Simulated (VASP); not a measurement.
Al5InAs6:

```
Al In As
1.0
     3.34806    1.93300    6.35647
    -3.34806    1.93300    6.35647
     0.00000   -3.86600    6.35647
Al In As
5 1 6
Direct
  0.83314 0.16647 0.49980
  0.16647 0.49980 0.83314
  0.49980 0.83314 0.16647
  0.99980 0.99980 0.99980
  0.66647 0.66647 0.66647
  0.33314 0.33314 0.33314
  0.70836 0.04170 0.37503
  0.04170 0.37503 0.70836
  0.37503 0.70836 0.04170
  0.87503 0.87503 0.87503
  0.20836 0.20836 0.20836
  0.54170 0.54170 0.54170
```

```yaml
Program: VASP 6.6.1
Task: relaxation of cell and atoms
Functional: PBE
Potentials_or_basis: VASP PAW PBE potentials, release 64 (Al, In_d, As)
Cutoff: 600 eV
k_mesh: 3 × 3 × 3
Occupations: gaussian, width 0.1 eV
Spin: no spin polarisation
```

At the start: pressure 16.9 GPa; volume 20.57 Å³/atom.

**Question.** Where does the relaxation end?

**Answer.** Over 12 steps the energy falls by 210.7 meV/atom and the volume is 24.42 Å³/atom (+18.7 %); space group R3 (No. 146, to 0.1 Å) before and after.

Step by step:
```tsv
step	energy change (eV)	largest force (eV/Å)	pressure (GPa)	volume (Å³)
1	0.0000	2.2586	16.86	246.83
2	-1.6674	0.1312	-6.11	332.52
3	-2.4523	0.5501	-0.50	295.91
4	-2.4520	0.5698	-0.28	294.87
5	-2.4981	0.3264	0.04	293.07
6	-2.5165	0.1215	0.48	290.92
7	-2.5217	0.0663	-0.21	293.95
8	-2.5221	0.0777	-0.07	293.30
9	-2.5235	0.0646	-0.04	293.16
10	-2.5250	0.0865	0.01	292.88
11	-2.5265	0.0560	0.01	292.91
12	-2.5281	0.0366	-0.02	293.00
```

Final structure:
```yaml
crystal:
  lattice:
    - [3.54468, 2.04652, 6.73158]
    - [-3.54468, 2.04652, 6.73158]
    - [0.00000, -4.09305, 6.73158]
  atoms:
    - { symbol: Al, position: [0.83341, 0.16238, 0.50362] }
    - { symbol: Al, position: [0.16238, 0.50362, 0.83341] }
    - { symbol: Al, position: [0.50362, 0.83341, 0.16238] }
    - { symbol: Al, position: [0.00158, 0.00158, 0.00158] }
    - { symbol: Al, position: [0.66444, 0.66444, 0.66444] }
    - { symbol: In, position: [0.33343, 0.33343, 0.33343] }
    - { symbol: As, position: [0.72708, 0.02377, 0.37978] }
    - { symbol: As, position: [0.02377, 0.37978, 0.72708] }
    - { symbol: As, position: [0.37978, 0.72708, 0.02377] }
    - { symbol: As, position: [0.87732, 0.87732, 0.87732] }
    - { symbol: As, position: [0.20232, 0.20232, 0.20232] }
    - { symbol: As, position: [0.53988, 0.53988, 0.53988] }
```

Caveat: the volume moved by over 15 % at a fixed basis, so the end points are rough.

Timing: the PBE cell relaxation behind this (12 atoms in its input) needed 8.6 min of wall time on one MPI rank of AMD EPYC 9R45 (Zen 5). Launch command: `mpirun -np 1 vasp_std > vasp.out`. The host was shared with other jobs.
